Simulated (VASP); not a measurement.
## TiAl3: single point with LDA

TiAl3:

```
CELL_PARAMETERS angstrom
-1.93955 1.93955 4.23966
1.93955 -1.93955 4.23966
1.93955 1.93955 -4.23966
ATOMIC_POSITIONS crystal
Ti 0.00000 0.00000 0.00000
Al 0.50000 0.50000 0.00000
Al 0.75000 0.25000 0.50000
Al 0.25000 0.75000 0.50000
```

```json
{
  "Program": "VASP 6.6.1",
  "Task": "single point",
  "Functional": "LDA",
  "Potentials or basis": "VASP PAW LDA potentials, release 64 (Ti_sv, Al)",
  "Cutoff": "520 eV",
  "k mesh": "16 × 16 × 16",
  "Occupations": "gaussian, width 0.15 eV",
  "Spin": "no spin polarisation"
}
```

```yaml
Pressure: -5.4 GPa
Band_gap_on_the_k_mesh: zero (an odd number of electrons rules out a gap without spin polarisation)
```

Stress tensor (GPa, compression positive):
```
-6.96  0.00  0.00
 0.00 -6.96  0.00
 0.00  0.00 -2.27
```

Levels at points of the mesh, in eV from the Fermi level:
```
           k point  band 9  band 10  band 11  band 12  band 13  band 14
(0.00, 0.00, 0.00)   -1.29    -1.29     0.77     1.62     1.62     2.13
(0.50, 0.00, 0.00)   -1.12    -0.20     0.43     1.65     1.96     2.66
(0.50, 0.50, 0.00)   -2.68    -2.12    -0.92     1.64     1.78     2.81
(0.50, 0.50, 0.50)   -1.03    -0.22     0.66     0.66     0.90     3.07
```

It took 22 min on 1 thread of AMD EPYC 7R13 Processor (Zen 3), with other jobs on the host, peak memory 0.46 GiB.

Caveat: the cell stands under tension.
